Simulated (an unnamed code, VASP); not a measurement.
**Two plane-wave programs on Cl**

Contents of INCAR:

```
SYSTEM = Cl
ALGO = Normal
EDIFF = 1E-6
EDIFFG = -0.01
ENCUT = 600
GGA = PS
IBRION = 2
ISIF = 3
ISMEAR = -1
IVDW = 12
LASPH = .True.
LCHARG = .False.
LREAL = .False.
LWAVE = .False.
NELM = 100
NSW = 60
PREC = Accurate
SIGMA = 0.05
```

KPOINTS

```
k-points
0
Gamma
  7 7 4
  0 0 0
```

File POSCAR:

```
Cl
1.0
    3.1450000000     -2.2500000000      0.0000000000
    3.1450000000      2.2500000000      0.0000000000
    0.0000000000      0.0000000000      8.2100000000
Cl
4
Direct
    0.3700000000      0.6300000000      0.4000000000
    0.1300000000      0.8700000000      0.9000000000
    0.6300000000      0.3700000000      0.6000000000
    0.8700000000      0.1300000000      0.1000000000
```

Contents of input.yaml:

```yaml
crystal:
  lattice:
    - [3.145, -2.25, 0.0]
    - [3.145, 2.25, 0.0]
    - [0.0, 0.0, 8.21]
  atoms:
    - { symbol: Cl, position: [0.37, 0.63, 0.4] }
    - { symbol: Cl, position: [0.13, 0.87, 0.9] }
    - { symbol: Cl, position: [0.63, 0.37, 0.6] }
    - { symbol: Cl, position: [0.87, 0.13, 0.1] }
hamiltonian:
  xc: pbesol
  pseudopotentials: { kind: paw }
  dispersion: d3bj
kpoints:
  mp_grid: { grid: [7, 7, 4] }
scf:
  occupations: { method: fermi_dirac, width: 0.05 }
output:
  forces: true
  stress: true
  write_density: true
  write_potential: true
  elf: true
  volumetric_format: npy
relax:
  f_tol: 0.01
  max_steps: 40
  cell: { stress_tol: 0.05 }
```

Alike in both runs: task relaxation of cell and atoms; functional PBEsol; dispersion D3(BJ); k mesh 7 × 7 × 4; occupations fermi-dirac, width 0.05 eV; no spin polarisation.

|  | VASP | unnamed code |
| --- | --- | --- |
| version | VASP 6.6.1 | unnamed code |
| potentials or method | VASP PAW PBE potentials, release 64 (Cl) | unnamed-code PAW |
| plane-wave cutoff (eV) | 600 | 420 |
| valence electrons in the cell | 28 | 28 |

|  | VASP | unnamed code | unnamed code less VASP |
| --- | --- | --- | --- |
| gap on the k mesh at the Fermi level, each at its own relaxed structure (eV) | 2.10 | 2.00 | -0.102 |
| relaxed volume (Å³/atom) | 24.01 | 23.79 | -0.218 |
| relaxed length of the cell vector where the two differ most in proportion (Å) | 7.913 | 7.878 | -0.0348 |

VASP's potentials were made for PBE, not for PBEsol.

Noted on VASP's run: the volume moved by over 15 %. Noted on the unnamed code's run: the volume moved by over 15 %; odd divisions of the mesh miss points on the zone boundary, where band edges often lie, so the gap on the mesh can be too wide; the plane-wave basis is chosen anew once the cell has moved, so the energies of steps on either side of that aren't comparable.

Cost of the runs:

|  | VASP | unnamed code |
| --- | --- | --- |
| wall time | not given | 49 s |
| run on | 1 core | 2 threads |
| processor | Intel Xeon Platinum 8488C (Sapphire Rapids) | Intel Xeon at 2.5 GHz (Skylake/Cascade Lake) |
| launch command | `mpirun -np 1 vasp_std > vasp.out` | `dft run input.yaml --threads 2 --pin off --max-ram 5632MiB --backend cpu --events-out ev --progress --plain --runs-dir out` |

Each time is that of a single run on a shared host, so it is rough. The unnamed code's time covers its whole relaxation, of 11 steps. The unnamed code was a development build. These times show the scale of the cost.
